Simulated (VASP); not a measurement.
# ScAl2As3 (Immm) in VASP: single point with PBE

Aim: the single point of ScAl2As3 with PBE.

Everything below comes from runs of VASP 6.6.1. Logs are shortened: lines on timing, memory, paths and dates and some standing lists are left out, and cuts for length are marked.

## Step 1: The cell of the first run

It takes space group Immm (No. 71, orthorhombic). The conventional cell has a = 4.832 Å, b = 5.371 Å, c = 8.880 Å, α = 90.00°, β = 90.00°, γ = 90.00°. Sc (site symmetry mmm) has 6 As at 2.69 to 2.86 Å and 2 Al at 3.04 Å within 3.5 Å. Within 3.5 Å of Al (site symmetry mm2) lie 6 As at 2.69 to 2.85 Å and 1 Al at 2.80 Å and 1 Sc at 3.04 Å. Within 3.5 Å of As (site symmetry mm2) lie 4 Al at 2.69 to 2.85 Å and 2 Sc at 2.86 Å and 2 As at 2.91 to 3.05 Å. Within 3.5 Å of As (site symmetry mmm) lie 2 Sc at 2.69 Å and 4 Al at 2.79 Å and 2 As at 2.91 Å.

The cell was generated, and may not be a known phase.

## Step 2: Single point, PBE

INCAR reads:

```
SYSTEM = ScAl2As3
ALGO = Normal
EDIFF = 1E-6
ENCUT = 500
GGA = PE
GGA_COMPAT = .False.
ISIF = 2
ISMEAR = 0
LASPH = .True.
LCHARG = .False.
LREAL = .False.
LWAVE = .False.
NBANDS = 25
NELM = 120
PREC = Accurate
SIGMA = 0.2
```

KPOINTS reads:

```
k-points
0
Gamma
  4 4 4
  0 0 0
```

POSCAR reads:

```
ScAl2As3
1.0
   -2.4160280704      2.6855943958      4.4399488562
    2.4160280704     -2.6855943958      4.4399488562
    2.4160280704      2.6855943958     -4.4399488562
Sc Al As
1 2 3
Direct
    0.0000000000      0.5000000000      0.5000000000
    0.6577126353      0.1577126353      0.5000000000
    0.3422873647      0.8422873647      0.5000000000
    0.8281704478      0.8281704478      0.0000000000
    0.1718295522      0.1718295522      0.0000000000
    0.5000000000      0.5000000000      0.0000000000
```

Potentials or basis: VASP PAW PBE potentials, release 64 (Sc_sv, Al, As).

Launch:

```sh
$ cat potpaw_PBE.64/Sc_sv/POTCAR potpaw_PBE.64/Al/POTCAR potpaw_PBE.64/As/POTCAR > POTCAR
$ mpirun -np 1 vasp_std > vasp.out
```

OUTCAR:

```text
SYSTEM = ScAl2As3
   EDIFF = 1E-6
   ENCUT = 500
   GGA = PE
   ISIF = 2
   ISMEAR = 0
   LASPH = .True.
   LREAL = .False.
   NELM = 120
   PREC = Accurate

 ion  position               nearest neighbor table
   1  0.000  0.500  0.500-   6 2.69   6 2.69   5 2.86   5 2.86   4 2.86   4 2.86   3 3.04   2 3.04

   2  0.658  0.158  0.500-   5 2.69   5 2.69   6 2.79   6 2.79   3 2.80   4 2.85   4 2.85   1 3.04

   3  0.342  0.842  0.500-   4 2.69   4 2.69   6 2.79   6 2.79   2 2.80   5 2.85   5 2.85   1 3.04

   4  0.828  0.828  0.000-   3 2.69   3 2.69   2 2.85   2 2.85   1 2.86   1 2.86   6 2.91
   5  0.172  0.172  0.000-   2 2.69   2 2.69   3 2.85   3 2.85   1 2.86   1 2.86   6 2.91
   6  0.500  0.500  0.000-   1 2.69   1 2.69   3 2.79   2 2.79   3 2.79   2 2.79   5 2.91   4 2.91

  LATTYP: Found a body centered orthorhombic cell.
 ALAT       =     4.8320561408
 B/A-ratio  =     1.1115741695
 C/A-ratio  =     1.8377058241

  Lattice vectors:

 A1 = (  -2.4160280704,   2.6855943958,   4.4399488562)
 A2 = (   2.4160280704,  -2.6855943958,   4.4399488562)
 A3 = (   2.4160280704,   2.6855943958,  -4.4399488562)

Analysis of symmetry for initial positions (statically):
=====================================================================
 Subroutine PRICEL returns:
 Original cell was already a primitive cell.

 Routine SETGRP: Setting up the symmetry group for a
 body centered orthorhombic supercell.

 Subroutine GETGRP returns: Found  8 space group operations
 (whereof  8 operations were pure point group operations)
 out of a pool of  8 trial point group operations.

The static configuration has the point symmetry D_2h.

Analysis of symmetry for dynamics (positions and initial velocities):
=====================================================================
 Subroutine PRICEL returns:
 Original cell was already a primitive cell.

 Routine SETGRP: Setting up the symmetry group for a
 body centered orthorhombic supercell.

 Subroutine GETGRP returns: Found  8 space group operations
 (whereof  8 operations were pure point group operations)
 out of a pool of  8 trial point group operations.

The dynamic configuration has the point symmetry D_2h.

 Subroutine INISYM returns: Found  8 space group operations
 (whereof  8 operations are pure point group operations),
 and found     1 'primitive' translations

----------------------------------------------------------------------------------------

[... 96 lines left out ...]
   NSW    =      0    number of steps for IOM
   IBRION =     -1    ionic relax: 0-MD 1-quasi-New 2-CG
   NFREE  =      0    steps in history (QN), initial steepest desc. (CG)
   ISIF   =      2    stress and relaxation
   ISYM   =      2    0-nonsym 1-usesym 2-fastsym
   POTIM  = 0.5000    time-step for ionic-motion
   TEBEG  =    0.0;   TEEND  =   0.0 temperature during run
   PSTRESS=    0.0 pullay stress
   NELECT =      32.0000    total number of electrons
   NUPDOWN=      -1.0000    fix difference up-down
   EMIN   =  10.00;   EMAX   =-10.00  energy-range for DOS
   EFERMI =   0.00;   METHOD = LEGACY
   ISMEAR =     0;   SIGMA  =   0.20  broadening in eV -4-tet -1-fermi 0-gaus
   EFERMI_NEDOS =   21; number of points for ismear=-14 and -15
   IALGO  =     38    algorithm
   IMIX   =      4    mixing-type and parameters
     AMIX     =   0.40;   BMIX     =  1.00
     AMIX_MAG =   1.60;   BMIX_MAG =  1.00
  volume/ion in A,a.u.               =      19.21       129.61
  Fermi-wavevector in a.u.,A,eV,Ry     =   1.068066  2.018352 15.521046  1.140765
  Thomas-Fermi vector in A             =   2.203702
   LORBIT       =      0    0 simple, 1 ext, 2 COOP (PROOUT), +10 PAW based schemes
   GGA     = PE    functional components
   LHFCALC =     F    Hartree Fock is set to
   AEXX    =    0.0000 exact exchange contribution
   IVDW    =     0    specifies the selected vdW correction
   LEPSILON=     F    determine dielectric tensor
   LRPA    =     F    only Hartree local field effects (RPA)
 non-spin polarized calculation
 Gauss-broadening in eV      SIGMA  =   0.20
  energy-cutoff  :      500.00
  volume of cell :      115.23
 maximum number of plane-waves:      2938
 NGX is ok and might be reduce to    42

 number of electron      31.9999999 magnetization

 Free energy of the ion-electron system (eV)
  ---------------------------------------------------
  ext. energy  EPLUGINS =         0.00000000
  ---------------------------------------------------
  free energy    TOTEN  =       -29.85426494 eV

  energy without entropy =      -29.82413739  energy(sigma->0) =      -29.83920116

 E-fermi :   6.3250     XC(G=0): -10.3050

 val. band max:        6.2717577116   @ k =   0.2500   0.5000   0.0000
 cond. band min:       6.4477641755   @ k =  -0.2500   0.2500   0.2500
 fundamental gap:      0.1760064640
 Fermi energy:         6.3250456875

 k-point     1 :       0.0000    0.0000    0.0000
  band No.  band energies     occupation
      1     -43.6525      2.00000
      2     -22.3357      2.00000
      3     -22.3161      2.00000
      4     -22.2684      2.00000
      5      -6.9570      2.00000
      6      -3.8067      2.00000
[... 493 lines left out ...]
     24       9.1368      0.00000
     25      10.5043      0.00000

------------------------ aborting loop because EDIFF is reached ----------------------------------------

  FORCE on cell =-STRESS in cart. coord.  units (eV):
  Direction    XX          YY          ZZ          XY          YZ          ZX
  --------------------------------------------------------------------------------------
  -------------------------------------------------------------------------------------
  Total       -0.0910926      0.0567851      0.6387434     -0.0000000      0.0000000      0.0000000
  in kB       -1.2665238      0.7895228      8.8808934     -0.0000000      0.0000000      0.0000000
  external PRESSURE =       2.8012975 kB  Pullay stress =       0.0000000 kB

 VOLUME and BASIS-vectors are now :
 -----------------------------------------------------------------------------
  energy-cutoff  :      500.00
  volume of cell :      115.23
      direct lattice vectors                 reciprocal lattice vectors
    -2.416028070  2.685594396  4.439948856     0.000000000  0.186178524  0.112613910
     2.416028070 -2.685594396  4.439948856     0.206951238  0.000000000  0.112613910
     2.416028070  2.685594396 -4.439948856     0.206951238  0.186178524  0.000000000

 POSITION                                       TOTAL-FORCE (eV/Angst)
 -----------------------------------------------------------------------------------
      2.41603      0.00000      0.00000        -0.000000     -0.000000      0.000000
      0.00000      2.68559      1.40047        -0.000000     -0.000000     -0.000705
      2.41603      0.00000      3.03948        -0.000000      0.000000      0.000705
      0.00000      0.00000      7.35407        -0.000000      0.000000     -0.025329
      0.00000      0.00000      1.52583         0.000000     -0.000000      0.025329
      0.00000      0.00000      4.43995        -0.000000     -0.000000      0.000000
 -----------------------------------------------------------------------------------
    total drift:                               -0.000000     -0.000000     -0.000000

  FREE ENERGIE OF THE ION-ELECTRON SYSTEM (eV)
  ---------------------------------------------------
  free  energy   TOTEN  =       -29.8542649351 eV

  energy  without entropy=      -29.8241373934  energy(sigma->0) =      -29.83920116
```

Wall time 57 s (1 thread of Intel Xeon (Emerald Rapids), shared host); peak memory 0.28 GiB.

What came out:

```yaml
Free_energy: -29.8543 eV
Pressure: 0.3 GPa
Largest_force: 0.025 eV/Å
Band_gap_on_the_k_mesh: zero (bands 16 and 17 overlap by 1.80 eV)
```

Forces in eV/Å, atoms in the order of the input:
```
Sc   0.000  0.000  0.000
Al   0.000  0.000 -0.001
Al   0.000  0.000  0.001
As   0.000  0.000 -0.025
As   0.000  0.000  0.025
As   0.000  0.000  0.000
```

Caveat: the k points lie up to 0.37 Å⁻¹ apart, too coarse for converged energies and pressures of a metal.

The gap in the log of VASP goes by the Fermi energy; the results here count the filled bands.